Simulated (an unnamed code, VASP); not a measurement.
# P in VASP and in the unnamed code

```
P
1.0
    -3.44339    3.44339    2.84122
     3.44339   -3.44339    2.84122
     3.44339    3.44339   -2.84122
P
8
Direct
  0.53859 0.03859 0.20355
  0.83504 0.33504 0.79645
  0.03859 0.83504 0.50000
  0.33504 0.53859 0.50000
  0.66496 0.46141 0.50000
  0.96141 0.16496 0.50000
  0.16496 0.66496 0.20355
  0.46141 0.96141 0.79645
```

Alike in both runs: task relaxation of cell and atoms; functional PBE; k mesh 4 × 4 × 4; occupations gaussian, width 0.1 eV; no spin polarisation.

|  | VASP | unnamed code |
| --- | --- | --- |
| version | VASP 6.6.1 | unnamed code |
| potentials or method | VASP PAW PBE potentials, release 64 (P) | scalar-relativistic, plane waves, PAW |
| plane-wave cutoff (eV) | 600 | 420 |
| valence electrons in the cell | 40 | 40 |

```tsv
	VASP	unnamed code	unnamed code less VASP
gap on the k mesh at the Fermi level, each at its own relaxed structure (eV)	none	none	-
relaxed volume (Å³/atom)	20.70	20.67	-0.034
relaxed length of the cell vector where the two differ most in proportion (Å)	6.311	6.306	-0.0045
```

A gap of «none» marks a metal or a gap that the smearing closes.

Noted on VASP's run: the volume moved by over 15 %.

Time and hardware:

|  | VASP | unnamed code |
| --- | --- | --- |
| wall time | not given | 65 s |
| run on | 1 core | 1 thread |
| processor | AMD EPYC 9R45 (Zen 5) | Arm Neoverse V1 |
| launch command | `mpirun -np 1 vasp_std > vasp.out` | `dft run input.yaml --threads 1 --pin off --max-ram 2560MiB --backend cpu --events-out ev --progress --plain --runs-dir out` |

Each run was timed once on a host shared with other jobs, which can slow it. The unnamed code's time covers its whole relaxation, of 17 steps. The unnamed code was a development build. These times show the scale of the cost.
